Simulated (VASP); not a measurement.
Input of a VASP 6.6.1 run:

File INCAR:

```
  PREC = Accurate
  ENCUT = 600
  EDIFF = 1E-7
  ISMEAR = 0
  SIGMA = 0.1
  LREAL = False
  LASPH = True
  NELM = 120
  ALGO = Normal
  ISIF = 4
  LWAVE = False
  LCHARG = False
  GGA = PE
  IBRION = 2
  NSW = 50
  EDIFFG = -0.01
  GGA_COMPAT = False
  NELMIN = 4
```

File KPOINTS:

```
regular mesh
0
Gamma
  6 10 10
```

POSCAR

```
Be7S
1.0
    6.9865431370      0.0000000000      0.0000000000
    0.0000000000      2.2503561639      2.7488178323
    0.0000000000     -2.2503561639      2.7488178323
Be S
7 1
Direct
    0.5000000000      0.7650160973      0.7650160973
    0.5000000000      0.2180286784      0.2180286784
    0.6984463330      0.7320983037      0.2517364330
    0.3015536670      0.7320983037      0.2517364330
    0.3015536670      0.2517364330      0.7320983037
    0.6984463330      0.2517364330      0.7320983037
    0.0000000000      0.5797719423      0.5797719423
    0.0000000000      0.9694593841      0.9694593841
```

Potentials or basis: VASP PAW PBE potentials, release 64 (Be, S).

Command:

```bash
$ cat potpaw_PBE.64/Be/POTCAR potpaw_PBE.64/S/POTCAR > POTCAR
$ mpirun -np 1 vasp_std > vasp.out
```

Question: Predict the band gap on the k mesh.

Answer: Zero (bands 10 and 11 overlap by 2.85 eV).

Step by step:
| step | energy change (eV) | largest force (eV/Å) | pressure (GPa) | volume (Å³) |
| --- | --- | --- | --- | --- |
| 1 | 0.0000 | 0.0834 | -7.46 | 86.43 |
| 2 | -0.0015 | 0.0512 | -7.36 | 86.43 |
| 3 | -0.0026 | 0.0159 | -7.20 | 86.43 |
| 4 | -0.0026 | 0.0140 | -7.19 | 86.43 |
| 5 | -0.0027 | 0.0061 | -7.18 | 86.43 |

Run time: the PBE cell relaxation behind this (8 atoms in its input) took 7.8 min of wall time on one MPI rank of virtual AMD Turin. The host was shared with other jobs.
